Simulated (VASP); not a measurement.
Runs of VASP 6.6.1 on Au. The structure is that of space group Im-3m (No. 229), or close to it. The cells are those of the table. This isn't the form of Au at room conditions, which is fcc.

```tsv
cell	gap on the mesh (eV)	pressure (GPa)
a = 2.695 Å, angles 109.5°, 1 atom	none	(b)
a = 2.907 Å, angles 109.5°, 1 atom	none	(a)
a = 2.719 Å, angles 110.2, 110.2, 108.1°, 1 atom	none	29.4
a = 2.978 Å, angles 109.5°, 1 atom	none	-14.0
a = 2.766 Å, angles 109.5°, 1 atom	none	15.2
```

Alike in all rows: task single point; level r2SCAN; potentials or basis VASP PAW PBE potentials, release 64 (Au); no spin polarisation; k mesh 26 × 26 × 26; cutoff (eV) 520; smearing gaussian 0.15 eV.

**Question.** Fill in the values left out.

**Answer.** (a) -8.6; (b) 37.9.

Caveats: the PAW data sets were made with another functional, which shifts forces and pressure a little; spin-orbit coupling is left out, which moves the levels of the heavy elements; the cell stands under pressure (at least some runs); the cell stands under tension (at least some runs).

A k mesh can miss the band edges, and the runs leave out spin-orbit coupling on Au.

A gap of «none» marks levels without a gap at the run's occupations.

Run times: 5 timed runs behind this (r2SCAN single point) took 99 s to 4.7 min of wall time each (median 1.9 min), on one MPI rank of Intel Xeon 6975P-C (Granite Rapids). Launch command: `mpirun -np 1 vasp_std > vasp.out`. The hosts were shared with other jobs, which can slow a run.
